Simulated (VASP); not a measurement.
# GaN (Cm) in VASP: further runs

GaN is run at these levels: PBE; tasks: single point.

Everything below comes from runs of VASP 6.6.1. Logs are shortened: lines on timing, memory, paths and dates and some standing lists are left out, and cuts for length are marked.

## (1) The cell of the first run

Symmetry: Cm, No. 8, monoclinic system. The conventional cell has a = 5.571 Å, b = 3.216 Å, c = 8.356 Å, α = 90.00°, β = 109.47°, γ = 90.00°. Within 2.6 Å of Ga (site symmetry m) lie 4 N at 1.97 Å. Within 2.6 Å of Ga (site symmetry m) lie 4 N at 1.97 Å. Within 2.6 Å of Ga (site symmetry m) lie 5 N at 1.97 to 2.54 Å. Within 2.6 Å of N (site symmetry m) lie 5 Ga at 1.97 to 2.54 Å. Within 2.6 Å of N (site symmetry m) lie 4 Ga at 1.97 Å. Within 2.6 Å of N (site symmetry m) lie 4 Ga at 1.97 Å.

## (2) Single point, PBE

INCAR

```
PREC = Accurate
ENCUT = 520
EDIFF = 1E-7
ISMEAR = 0
SIGMA = 0.05
LREAL = F
LASPH = T
NELM = 80
ALGO = Normal
ISIF = 2
LWAVE = F
LCHARG = T
GGA = PE
LELF = T
LVHAR = T
ISYM = 0
NBANDS = 36
```

KPOINTS

```
Automatic mesh
0
Gamma
  10 10 4
```

POSCAR

```
GaN
1.0
    2.2742384928     -2.2742384928      0.0000000000
    2.2742384928      0.0000000000     -2.2742384928
    5.6855962319      4.5484769855      3.4113577391
Ga N
3 3
Direct
    1.0000000000     -0.3958500000      0.7917000000
    0.3333333333      0.1041500000      0.4583666667
    0.6666666667      0.6041500000      0.1250333333
    0.6666666667      0.2291500000      0.8750333333
    1.0000000000     -0.2708500000      0.5417000000
    0.3333333333      0.2291500000      0.2083666667
```

Potentials or basis: VASP PAW PBE potentials, release 64 (Ga_d, N).

On the command line:

```bash
> cat potpaw_PBE.64/Ga_d/POTCAR potpaw_PBE.64/N/POTCAR > POTCAR
> mpirun -np 1 vasp_std > vasp.out
```

OUTCAR:

```text
PREC = Accurate
   ENCUT = 520
   EDIFF = 1E-7
   ISMEAR = 0
   LREAL = F
   LASPH = T
   NELM = 80
   ISIF = 2
   GGA = PE
   ISYM = 0

 ion  position               nearest neighbor table
   1  0.000  0.604  0.792-   4 1.97   4 1.97   5 1.97   4 1.97   3 2.79
   2  0.333  0.104  0.458-   5 1.97   5 1.97   6 1.97   5 1.97
   3  0.667  0.604  0.125-   6 1.97   6 1.97   6 1.97   1 2.79
   4  0.667  0.229  0.875-   1 1.97   1 1.97   1 1.97
   5  0.000  0.729  0.542-   2 1.97   2 1.97   1 1.97   2 1.97
   6  0.333  0.229  0.208-   2 1.97   3 1.97   3 1.97   3 1.97

IMPORTANT INFORMATION: All symmetrisations will be switched off!
NOSYMM: (Re-)initialisation of all symmetry stuff for point group C_1.

----------------------------------------------------------------------------------------

                                     Primitive cell

  volume of cell :      70.5764

  direct lattice vectors                    reciprocal lattice vectors
     2.274238493 -2.274238493  0.000000000     0.146569207 -0.293138415  0.146569207
     2.274238493  0.000000000 -2.274238493     0.109926906  0.109926906 -0.329780717
     5.685596232  4.548476985  3.411357739     0.073284604  0.073284604  0.073284604

  length of vectors
     3.216258921  3.216258921  8.040647301     0.359019770  0.364586300  0.126932657

  position of ions in fractional coordinates (direct lattice)
     0.000000000  0.604150000  0.791700000
     0.333333333  0.104150000  0.458366667
     0.666666667  0.604150000  0.125033333
     0.666666667  0.229150000  0.875033333
     0.000000000  0.729150000  0.541700000
     0.333333333  0.229150000  0.208366667

  ion indices of the primitive-cell ions
   primitive index   ion index
                 1           1
                 2           2
                 3           3
                 4           4
                 5           5
                 6           6

----------------------------------------------------------------------------------------

 KPOINTS: Automatic mesh

Automatic generation of k-mesh.
 Grid dimensions read from file:
 generate k-points for:   10   10    4

 Generating k-lattice:

  Cartesian coordinates                     Fractional coordinates (reciprocal lattice)
     0.014656921 -0.029313841  0.014656921     0.100000000  0.000000000 -0.000000000
     0.010992691  0.010992691 -0.032978072     0.000000000  0.100000000  0.000000000
     0.018321151  0.018321151  0.018321151     0.000000000  0.000000000  0.250000000

  Length of vectors
     0.035901977  0.036458630  0.031733164

  Shift w.r.t. Gamma in fractional coordinates (k-lattice)
     0.000000000  0.000000000  0.000000000

 -----------------------------------------------------------------------------
|                                                                             |
|           W    W    AA    RRRRR   N    N  II  N    N   GGGG   !!!           |
|           W    W   A  A   R    R  NN   N  II  NN   N  G    G  !!!           |
|           W    W  A    A  R    R  N N  N  II  N N  N  G       !!!           |
|           W WW W  AAAAAA  RRRRR   N  N N  II  N  N N  G  GGG   !            |
|           WW  WW  A    A  R   R   N   NN  II  N   NN  G    G                |
|           W    W  A    A  R    R  N    N  II  N    N   GGGG   !!!           |
|                                                                             |
|     Your reciprocal lattice and k-lattice belong to different lattice       |
|     classes:                                                                |
|                                                                             |
|        The reciprocal lattice is body-centered orthorhombic,                |
|        whereas your k-lattice is base-centered monoclinic.                  |
|                                                                             |
|     Results are often still useful ...                                      |
|                                                                             |
 -----------------------------------------------------------------------------

 WARNING: IBZKPT: internal override: KBLOWUP is changed to .FALSE.
      ... skipping the blow-up phase ...

 Subroutine IBZKPT returns following result:
 ===========================================

 Found    204 irreducible k-points:

 Following reciprocal coordinates:
            Coordinates               Weight
  0.000000  0.000000  0.000000      1.000000
  0.100000  0.000000  0.000000      2.000000
  0.200000  0.000000  0.000000      2.000000
  0.300000  0.000000 -0.000000      2.000000
  0.400000  0.000000  0.000000      2.000000
  0.500000  0.000000 -0.000000      1.000000
[... 16 lines left out ...]
 -0.400000  0.200000  0.000000      2.000000
 -0.300000  0.200000  0.000000      2.000000
 [... further k-points ...]
   k-points           NKPTS =    204   k-points in BZ     NKDIM =    204   number of bands    NBANDS=     36
   number of dos      NEDOS =    301   number of ions     NIONS =      6
   total plane-waves  NPLWV =  34560
   dimension x,y,z NGX =    24 NGY =   24 NGZ =   60
   dimension x,y,z NGXF=    48 NGYF=   48 NGZF=  120
   ions per type =               3   3
   NGX,Y,Z   is equivalent  to a cutoff of  12.41, 12.41, 12.41 a.u.
   NGXF,Y,Z  is equivalent  to a cutoff of  24.81, 24.81, 24.81 a.u.
 SYSTEM =  unknown system
   PREC   = accura    normal or accurate (medium, high low for compatibility)
   ISTART =      0    job   : 0-new  1-cont  2-samecut
   ICHARG =      2    charge: 1-file 2-atom 10-const
   ISPIN  =      1    spin polarized calculation?
   LNONCOLLINEAR =      F non collinear calculations
   LSORBIT =      F    spin-orbit coupling
   LASPH  =      T    aspherical Exc in radial PAW
   ENCUT  =  520.0 eV  38.22 Ry    6.18 a.u.   5.98  5.98 14.95*2*pi/ulx,y,z
   NELM   =     80;   NELMIN=  2; NELMDL= -5     # of ELM steps
   EDIFF  = 0.1E-06   stopping-criterion for ELM
   LREAL  =      F    real-space projection
   EDIFFG = 0.1E-05   stopping-criterion for IOM
   NSW    =      0    number of steps for IOM
   IBRION =     -1    ionic relax: 0-MD 1-quasi-New 2-CG
   NFREE  =      0    steps in history (QN), initial steepest desc. (CG)
   ISIF   =      2    stress and relaxation
   ISYM   =      0    0-nonsym 1-usesym 2-fastsym
   POTIM  = 0.5000    time-step for ionic-motion
   TEBEG  =    0.0;   TEEND  =   0.0 temperature during run
   PSTRESS=    0.0 pullay stress
   NELECT =      54.0000    total number of electrons
   NUPDOWN=      -1.0000    fix difference up-down
   EMIN   =  10.00;   EMAX   =-10.00  energy-range for DOS
   EFERMI =   0.00;   METHOD = LEGACY
   ISMEAR =     0;   SIGMA  =   0.05  broadening in eV -4-tet -1-fermi 0-gaus
   EFERMI_NEDOS =   21; number of points for ismear=-14 and -15
   IALGO  =     38    algorithm
   IMIX   =      4    mixing-type and parameters
     AMIX     =   0.40;   BMIX     =  1.00
     AMIX_MAG =   1.60;   BMIX_MAG =  1.00
  volume/ion in A,a.u.               =      11.76        79.38
  Fermi-wavevector in a.u.,A,eV,Ry     =   1.497337  2.829557 30.504523  2.242019
  Thomas-Fermi vector in A             =   2.609238
   LORBIT       =      0    0 simple, 1 ext, 2 COOP (PROOUT), +10 PAW based schemes
   GGA     = PE    functional components
   LHFCALC =     F    Hartree Fock is set to
   AEXX    =    0.0000 exact exchange contribution
   IVDW    =     0    specifies the selected vdW correction
   LEPSILON=     F    determine dielectric tensor
   LRPA    =     F    only Hartree local field effects (RPA)
 non-spin polarized calculation
 Gauss-broadening in eV      SIGMA  =   0.05
  energy-cutoff  :      520.00
  volume of cell :       70.58
 maximum number of plane-waves:      1925
   NGX = 11   NGY = 11   NGZ = 29

 number of electron      53.9999962 magnetization

 Free energy of the ion-electron system (eV)
  ---------------------------------------------------
  ext. energy  EPLUGINS =         0.00000000
  ---------------------------------------------------
  free energy    TOTEN  =       -35.15770058 eV

  energy without entropy =      -35.15770058  energy(sigma->0) =      -35.15770058

 E-fermi :   5.6498     XC(G=0): -11.5784

 val. band max:        5.4464802495   @ k =   0.0000   0.0000   0.0000
 cond. band min:       6.0854594508   @ k =   0.0000   0.0000   0.0000
 fundamental gap:      0.6389792013
 Fermi energy:         5.6497539666

 k-point     1 :       0.0000    0.0000    0.0000
  band No.  band energies     occupation
      1     -10.7632      2.00000
      2     -10.0913      2.00000
      3      -9.6057      2.00000
      4      -8.9267      2.00000
      5      -8.9161      2.00000
      6      -8.7866      2.00000
[... 28 lines left out ...]
     35      15.2507      0.00000
     36      15.4061      0.00000

 k-point     2 :       0.1000    0.0000    0.0000
  band No.  band energies     occupation
      1     -10.6824      2.00000
      2     -10.0507      2.00000
      3      -9.5677      2.00000
      4      -8.9363      2.00000
      5      -8.9039      2.00000
      6      -8.7812      2.00000
[... 28 lines left out ...]
     35      15.3495      0.00000
     36      15.4074      0.00000

 k-point     3 :       0.2000    0.0000    0.0000
  band No.  band energies     occupation
      1     -10.4897      2.00000
      2      -9.9530      2.00000
      3      -9.4789      2.00000
      4      -8.9345      2.00000
      5      -8.8780      2.00000
      6      -8.7909      2.00000
[... 28 lines left out ...]
     35      15.2640      0.00000
     36      15.6454      0.00000
[... 742 lines left out ...]
 k-point    23 :      -0.4000    0.2000    0.0000
  band No.  band energies     occupation
      1     -10.1650      2.00000
      2      -9.7285      2.00000
      3      -9.3332      2.00000
      4      -8.8992      2.00000
      5      -8.8705      2.00000
      6      -8.7535      2.00000
[... 28 lines left out ...]
     35      14.7935      0.00000
     36      15.3518      0.00000

 k-point    24 :      -0.3000    0.2000    0.0000
  band No.  band energies     occupation
      1     -10.1818      2.00000
      2      -9.7455      2.00000
      3      -9.3443      2.00000
      4      -8.9017      2.00000
      5      -8.8701      2.00000
      6      -8.7617      2.00000
[... 28 lines left out ...]
     35      14.7283      0.00000
     36      15.4139      0.00000

 [... further k-points ...]

------------------------ aborting loop because EDIFF is reached ----------------------------------------

  FORCE on cell =-STRESS in cart. coord.  units (eV):
  Direction    XX          YY          ZZ          XY          YZ          ZX
  --------------------------------------------------------------------------------------
  -------------------------------------------------------------------------------------
  Total       -2.1717448      2.7652538     -2.1737137      1.1545268      1.1537831      1.5646975
  in kB      -49.3014977     62.7749413    -49.3461939     26.2092947     26.1924127     35.5207160
  external PRESSURE =     -11.9575834 kB  Pullay stress =       0.0000000 kB

 VOLUME and BASIS-vectors are now :
 -----------------------------------------------------------------------------
  energy-cutoff  :      520.00
  volume of cell :       70.58
      direct lattice vectors                 reciprocal lattice vectors
     2.274238493 -2.274238493  0.000000000     0.146569207 -0.293138415  0.146569207
     2.274238493  0.000000000 -2.274238493     0.109926906  0.109926906 -0.329780717
     5.685596232  4.548476985  3.411357739     0.073284604  0.073284604  0.073284604

 POSITION                                       TOTAL-FORCE (eV/Angst)
 -----------------------------------------------------------------------------------
      5.87527      3.60103      1.32679         0.016947     -0.563176      0.016896
      3.60103      1.32679      1.32679         0.202047      0.318984      0.201991
      3.60103     -0.94745     -0.94745        -0.074458      0.001862     -0.074478
      7.01239      2.46391      2.46391         0.207404     -0.022819      0.207368
      4.73815      2.46391      0.18967        -0.217744     -0.184550     -0.217694
      2.46391      0.18967      0.18967        -0.134196      0.449700     -0.134083
 -----------------------------------------------------------------------------------
    total drift:                                0.000317      0.000740      0.000233

  FREE ENERGIE OF THE ION-ELECTRON SYSTEM (eV)
  ---------------------------------------------------
  free  energy   TOTEN  =       -35.1577005831 eV

  energy  without entropy=      -35.1577005831  energy(sigma->0) =      -35.15770058
```

Run time: 3.3 min. Hardware: 1 thread of Intel Xeon 6975P-C (Granite Rapids), shared host; peak memory 0.47 GiB.

Results:

```
Free energy            : -35.1577 eV
Pressure               : -1.2 GPa
Largest force          : 0.564 eV/Å
Band gap on the k mesh : 0.64 eV, direct
```

Forces on the atoms (eV/Å):
```
Ga   0.017 -0.563  0.017
Ga   0.202  0.319  0.202
Ga  -0.074  0.002 -0.074
N    0.207 -0.023  0.207
N   -0.218 -0.185 -0.218
N   -0.134  0.450 -0.134
```

Stress tensor (GPa, compression positive):
```
-4.93  2.62  3.55
 2.62  6.28  2.62
 3.55  2.62 -4.93
```

As with any semilocal functional, this PBE gap is likely too small.

## (3) Single point, PBE

INCAR

```
ALGO     = Normal         # electronic algorithm
EDIFF    = 1E-6           # SCF threshold, eV
ENCUT    = 520            # plane-wave cutoff, eV
GGA      = PE             # functional
ISIF     = 2              # what is computed and relaxed
ISMEAR   = 0              # smearing method
ISYM     = 0            
LASPH    = True           # aspherical terms in the spheres
LCHARG   = False          # write CHGCAR
LREAL    = False          # projectors in reciprocal space
LWAVE    = False          # write WAVECAR
NBANDS   = 36             # bands
NELM     = 60             # most SCF steps
PREC     = Accurate       # precision mode
SIGMA    = 0.05           # smearing width, eV
```

KPOINTS

```
k-points
0
Gamma
  10 10 4
```

POSCAR

```
GaN
1.0
    2.2742384928     -2.2742384928      0.0000000000
    2.2742384928      0.0000000000     -2.2742384928
    6.4436757295      4.1694372367      3.0323179903
Ga N
3 3
Direct
    0.8680500000     -0.5278000000      0.7917000000
    0.2569388889      0.0277555556      0.4583666667
    0.6458277778      0.5833111111      0.1250333333
    0.5208277778      0.0833111111      0.8750333333
    0.9097166667     -0.3611333333      0.5417000000
    0.2986055556      0.1944222222      0.2083666667
```

Potentials or basis: VASP PAW PBE potentials, release 64 (Ga_d, N).

On the command line:

```bash
> cat potpaw_PBE.64/Ga_d/POTCAR potpaw_PBE.64/N/POTCAR > POTCAR
> mpirun -np 1 vasp_std > vasp.out
```

It took 2.9 min on 1 thread of Intel Xeon 6975P-C (Granite Rapids), shared host; peak memory 0.47 GiB.

The run converged. Its results:

```
Free energy            : -35.6246 eV
Pressure               : -0.6 GPa
Largest force          : 1.362 eV/Å
Band gap on the k mesh : 0.81 eV, direct
```

Forces on the atoms (eV/Å):
```
Ga  -0.293 -0.293  0.029
Ga   0.200  0.199  0.070
Ga   0.326  0.326 -1.044
N   -0.371 -0.371  1.257
N   -0.144 -0.144 -0.073
N    0.283  0.284 -0.237
```

Stress tensor (GPa, compression positive):
```
 4.12  6.57 -0.43
 6.57  4.12 -0.43
-0.43 -0.43 -9.99
```

Levels at points of the mesh, in eV from the valence-band top:
```tsv
k point	band 23	band 24	band 25	band 26	band 27	band 28	band 29	band 30	band 31	band 32
(0.00, 0.00, 0.00)	-0.98	-0.88	-0.63	-0.45	0.00	0.81	3.66	3.79	7.27	8.18
(0.50, 0.00, 0.00)	-2.86	-2.55	-2.43	-1.66	-1.46	2.43	4.21	5.36	5.57	6.87
(0.00, 0.50, 0.00)	-2.76	-2.53	-2.39	-1.65	-1.34	2.72	3.89	4.47	6.36	7.38
(0.50, 0.50, 0.00)	-3.56	-2.82	-2.30	-1.67	-0.61	3.14	3.87	4.35	6.00	6.56
(0.00, 0.00, 0.50)	-1.28	-0.88	-0.84	-0.52	-0.46	2.23	2.76	4.06	7.46	8.57
(0.50, 0.00, 0.50)	-3.56	-2.82	-2.30	-1.67	-0.61	3.14	3.87	4.35	6.00	6.56
(0.00, 0.50, 0.50)	-3.07	-3.02	-1.93	-1.70	-1.52	2.91	4.25	4.90	5.82	6.35
(0.50, 0.50, 0.50)	-2.86	-2.55	-2.43	-1.66	-1.46	2.43	4.21	5.36	5.57	6.87
```

Caveat: forces of over 1 eV/Å act on the atoms, so gaps and moduli don't describe the material at rest.
